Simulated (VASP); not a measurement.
# SiO2 (I4/mmm) in VASP: notebook, part 2 of 2

VASP 6.6.1.

### Step 3. Single point, LDA (17.30 Å³/atom)

This run uses another cell than the first one, of 17.30 Å³/atom.

INCAR

```
SYSTEM = SiO2
PREC = Accurate
ENCUT = 520
EDIFF = 1E-6
ISMEAR = 0
SIGMA = 0.02
LREAL = Auto
LASPH = .TRUE.
NELM = 80
ALGO = Normal
ISIF = 2
LWAVE = .FALSE.
LCHARG = .TRUE.
LELF = .TRUE.
LVHAR = .TRUE.
NBANDS = 82
```

KPOINTS

```
Automatic mesh
0
G
  6 6 6
  0 0 0
```

POSCAR

```
SiO2
1.0
   -6.3177756391      6.3177756391      2.6010324547
    6.3177756391     -6.3177756391      2.6010324547
    6.3177756391      6.3177756391     -2.6010324547
Si O
8 16
Direct
    0.2050892279      0.3829843078      0.5880735357
    0.3829843078      0.7949107721      0.1778950799
    0.6170156922      0.2050892279      0.8221049201
    0.7949107721      0.3829843078      0.1778950799
    0.2050892279      0.6170156922      0.8221049201
    0.7949107721      0.6170156922      0.4119264643
    0.3829843078      0.2050892279      0.5880735357
    0.6170156922      0.7949107721      0.4119264643
    0.8828096481      0.1171903519      0.5000000000
    0.1171903519      0.6171903519      0.2343807038
    0.3828096481      0.8828096481      0.7656192962
    0.6171903519      0.3828096481      0.5000000000
    0.1171903519      0.8828096481      0.5000000000
    0.8828096481      0.3828096481      0.7656192962
    0.6171903519      0.1171903519      0.2343807038
    0.3828096481      0.6171903519      0.5000000000
    0.2539461930      0.5000000000      0.7539461930
    0.5000000000      0.7460538070      0.2460538070
    0.5000000000      0.2539461930      0.7539461930
    0.7460538070      0.5000000000      0.2460538070
    0.3011580781      0.3011580781      0.6023161561
    0.3011580781      0.6988419219      0.0000000000
    0.6988419219      0.3011580781      0.0000000000
    0.6988419219      0.6988419219      0.3976838439
```

Potentials or basis: VASP PAW LDA potentials, release 64 (Si, O).

Run with:

```sh
$ cat potpaw_LDA.64/Si/POTCAR potpaw_LDA.64/O/POTCAR > POTCAR
$ mpirun -np 1 vasp_std > vasp.out
```

OUTCAR:

```text
SYSTEM = SiO2
   PREC = Accurate
   ENCUT = 520
   EDIFF = 1E-6
   ISMEAR = 0
   LREAL = Auto
   LASPH = .TRUE.
   NELM = 80
   ISIF = 2

 ion  position               nearest neighbor table
   1  0.205  0.383  0.588-  21 1.59  16 1.60   9 1.60  17 1.60   5 2.96   8 3.04   8 3.04
   2  0.383  0.795  0.178-  22 1.59  15 1.60  10 1.60  18 1.60   8 2.96   4 3.04   4 3.04
   3  0.617  0.205  0.822-  23 1.59  11 1.60  14 1.60  19 1.60   7 2.96   5 3.04   5 3.04
   4  0.795  0.383  0.178-  23 1.59  10 1.60  15 1.60  20 1.60   6 2.96   2 3.04   2 3.04
   5  0.205  0.617  0.822-  22 1.59  14 1.60  11 1.60  17 1.60   1 2.96   3 3.04   3 3.04
   6  0.795  0.617  0.412-  24 1.59  12 1.60  13 1.60  20 1.60   4 2.96   7 3.04   7 3.04
   7  0.383  0.205  0.588-  21 1.59  12 1.60  13 1.60  19 1.60   3 2.96   6 3.04   6 3.04
   8  0.617  0.795  0.412-  24 1.59  16 1.60   9 1.60  18 1.60   2 2.96   1 3.04   1 3.04
   9  0.883  0.117  0.500-   1 1.60   8 1.60
  10  0.117  0.617  0.234-   4 1.60   2 1.60
  11  0.383  0.883  0.766-   3 1.60   5 1.60
  12  0.617  0.383  0.500-   6 1.60   7 1.60
  13  0.117  0.883  0.500-   6 1.60   7 1.60
  14  0.883  0.383  0.766-   5 1.60   3 1.60
[... 8 lines left out ...]
  23  0.699  0.301  0.000-   3 1.59   4 1.59
  24  0.699  0.699  0.398-   6 1.59   8 1.59

  LATTYP: Found a body centered tetragonal cell.
 ALAT       =    12.6355512782
[... 241 lines left out ...]
      6     -19.4213      2.00000
[... 1885 lines left out ...]
     75       8.0475      0.00000
     76       8.1565      0.00000

 [... further k-points ...]

 [bands above 76 left out]

------------------------ aborting loop because EDIFF is reached ----------------------------------------

  FORCE on cell =-STRESS in cart. coord.  units (eV):
  Direction    XX          YY          ZZ          XY          YZ          ZX
  --------------------------------------------------------------------------------------
  -------------------------------------------------------------------------------------
  Total        6.3950969      6.3950969      6.8927594      0.0000000     -0.0000000      0.0000000
  in kB       24.6730903     24.6730903     26.5931353      0.0000000     -0.0000000      0.0000000
  external PRESSURE =      25.3131053 kB  Pullay stress =       0.0000000 kB

 VOLUME and BASIS-vectors are now :
 -----------------------------------------------------------------------------
  energy-cutoff  :      520.00
  volume of cell :      415.27
      direct lattice vectors                 reciprocal lattice vectors
    -6.317775639  6.317775639  2.601032455     0.000000000  0.079141778  0.192231358
     6.317775639 -6.317775639  2.601032455     0.079141778  0.000000000  0.192231358
     6.317775639  6.317775639 -2.601032455     0.079141778  0.079141778  0.000000000

 POSITION                                       TOTAL-FORCE (eV/Angst)
 -----------------------------------------------------------------------------------
      4.83922      2.59142      0.00000         0.019320      0.004961     -0.000000
      3.72636     -1.47856      2.60103        -0.004961      0.019320     -0.000000
      2.59142      7.79633     -0.00000         0.004961     -0.019320      0.000000
     -1.47856      3.72636      2.60103         0.019320     -0.004961     -0.000000
      7.79633      2.59142     -0.00000        -0.019320      0.004961      0.000000
      1.47856      3.72636      2.60103        -0.019320     -0.004961      0.000000
[... 16 lines left out ...]
     -2.51248      2.51248      2.60103        -0.003844      0.003844      0.000000
      2.51248      2.51248      2.60103         0.003844      0.003844      0.000000
 -----------------------------------------------------------------------------------
    total drift:                               -0.000000      0.000000     -0.000000

  FREE ENERGIE OF THE ION-ELECTRON SYSTEM (eV)
  ---------------------------------------------------
  free  energy   TOTEN  =      -207.0494639621 eV

  energy  without entropy=     -207.0494639621  energy(sigma->0) =     -207.04946396
```

Run time: 1.5 h. Hardware: 1 thread of Oxide Virtual Turin-like, shared host; peak memory 0.83 GiB.

What came out:

- Free energy: -207.0495 eV
- Pressure: 2.5 GPa
- Largest force: 0.047 eV/Å
- Band gap on the k mesh: 5.54 eV (least direct gap 5.55 eV)

Forces in eV/Å, atoms in the order of the input:
```
Si   0.019  0.005  0.000
Si  -0.005  0.019  0.000
Si   0.005 -0.019  0.000
Si   0.019 -0.005  0.000
Si  -0.019  0.005  0.000
Si  -0.019 -0.005  0.000
Si   0.005  0.019  0.000
Si  -0.005 -0.019  0.000
O    0.011 -0.011  0.000
O    0.011  0.011  0.000
O   -0.011 -0.011  0.000
O   -0.011  0.011  0.000
O   -0.011  0.011  0.000
O   -0.011 -0.011  0.000
O    0.011  0.011  0.000
O    0.011 -0.011  0.000
O    0.000  0.047  0.000
O   -0.047  0.000  0.000
O    0.047  0.000  0.000
O    0.000 -0.047  0.000
O   -0.004 -0.004  0.000
O    0.004 -0.004  0.000
O   -0.004  0.004  0.000
O    0.004  0.004  0.000
```

A k mesh can miss the band edges.

### Step 4. Single point, LDA (16.75 Å³/atom)

This run uses another cell than the first one, of 16.75 Å³/atom.

INCAR

```
SYSTEM = SiO2
PREC = Accurate ; ENCUT = 520
EDIFF = 1E-7 ; ISMEAR = 0
SIGMA = 0.02 ; LREAL = Auto
LASPH = .True. ; NELM = 60
ALGO = Normal ; ISIF = 2
LWAVE = .False. ; LCHARG = .True.
LELF = .True. ; LVHAR = .True.
NBANDS = 82
```

KPOINTS

```
Automatic mesh
0
Gamma
  6 6 6
  0 0 0
```

POSCAR

```
SiO2
1.0
   -6.2210156166      6.2210156166      2.5969591880
    6.2210156166     -6.2210156166      2.5969591880
    6.2210156166      6.2210156166     -2.5969591880
Si O
8 16
Direct
    0.2029126679      0.3835967317      0.5865093996
    0.3835967317      0.7970873321      0.1806840637
    0.6164032683      0.2029126679      0.8193159363
    0.7970873321      0.3835967317      0.1806840637
    0.2029126679      0.6164032683      0.8193159363
    0.7970873321      0.6164032683      0.4134906004
    0.3835967317      0.2029126679      0.5865093996
    0.6164032683      0.7970873321      0.4134906004
    0.8787715399      0.1212284601      0.5000000000
    0.1212284601      0.6212284601      0.2424569203
    0.3787715399      0.8787715399      0.7575430797
    0.6212284601      0.3787715399      0.5000000000
    0.1212284601      0.8787715399      0.5000000000
    0.8787715399      0.3787715399      0.7575430797
    0.6212284601      0.1212284601      0.2424569203
    0.3787715399      0.6212284601      0.5000000000
    0.2582260881      0.5000000000      0.7582260881
    0.5000000000      0.7417739119      0.2417739119
    0.5000000000      0.2582260881      0.7582260881
    0.7417739119      0.5000000000      0.2417739119
    0.2956738602      0.2956738602      0.5913477205
    0.2956738602      0.7043261398      0.0000000000
    0.7043261398      0.2956738602      0.0000000000
    0.7043261398      0.7043261398      0.4086522795
```

Run with:

```sh
$ cat potpaw_LDA.64/Si/POTCAR potpaw_LDA.64/O/POTCAR > POTCAR
$ mpirun -np 1 vasp_std > vasp.out
```

Wall time 2.2 h (1 thread of Oxide Virtual Turin-like, shared host); peak memory 0.86 GiB.

Results (log left out):

- Free energy: -206.8127 eV
- Pressure: 3.6 GPa
- Largest force: 0.054 eV/Å
- Band gap on the k mesh: 5.58 eV (least direct gap 5.59 eV)

Forces on the atoms (eV/Å):
```
Si   0.018  0.012  0.000
Si  -0.012  0.018  0.000
Si   0.012 -0.018  0.000
Si   0.018 -0.012  0.000
Si  -0.018  0.012  0.000
Si  -0.018 -0.012  0.000
Si   0.012  0.018  0.000
Si  -0.012 -0.018  0.000
O    0.022 -0.022  0.000
O    0.022  0.022  0.000
O   -0.022 -0.022  0.000
O   -0.022  0.022  0.000
O   -0.022  0.022  0.000
O   -0.022 -0.022  0.000
O    0.022  0.022  0.000
O    0.022 -0.022  0.000
O    0.000  0.054  0.000
O   -0.054  0.000  0.000
O    0.054  0.000  0.000
O    0.000 -0.054  0.000
O   -0.002 -0.002  0.000
O    0.002 -0.002  0.000
O   -0.002  0.002  0.000
O    0.002  0.002  0.000
```

Stress tensor (GPa, compression positive):
```
3.56 0.00 0.00
0.00 3.56 0.00
0.00 0.00 3.72
```

Levels at points of the mesh, in eV from the valence-band top:
```tsv
k point	band 61	band 62	band 63	band 64	band 65	band 66	band 67	band 68
(0.00, 0.00, 0.00)	-0.47	-0.26	-0.26	-0.01	5.58	7.70	7.82	7.82
(0.50, 0.00, 0.00)	-0.77	-0.67	-0.60	-0.56	7.57	7.72	8.28	8.28
(0.50, 0.50, 0.00)	-0.44	-0.27	-0.25	0.00	6.22	6.35	8.13	8.22
(0.50, 0.50, 0.50)	-0.33	-0.26	-0.26	0.00	6.64	6.64	7.19	7.20
```

Caveat: the cell stands under pressure.

### Step 5. The runs side by side

```csv
cell,gap on the mesh (eV),pressure (GPa),largest force (eV/Å)
"a = 9.758 Å, angles 94.2, 94.2, 148.4°, 24 atoms, atomic positions A",5.42,-3.7,0.05
"a = 9.306 Å, angles 94.5, 94.5, 147.5°, 24 atoms, atomic positions B",5.54,2.5,0.05
"a = 9.173 Å, angles 94.6, 94.6, 147.1°, 24 atoms, atomic positions C",5.58,3.6,0.05
```

Alike in all rows: task single point; level LDA; potentials or basis VASP PAW LDA potentials, release 64 (Si, O); no spin polarisation; k mesh 6 × 6 × 6; cutoff (eV) 520; smearing gaussian 0.02 eV.

Caveats: the cell stands under tension (at least some runs); the cell stands under pressure (at least some runs).

Absolute energies hang on the potentials; compare differences alone.
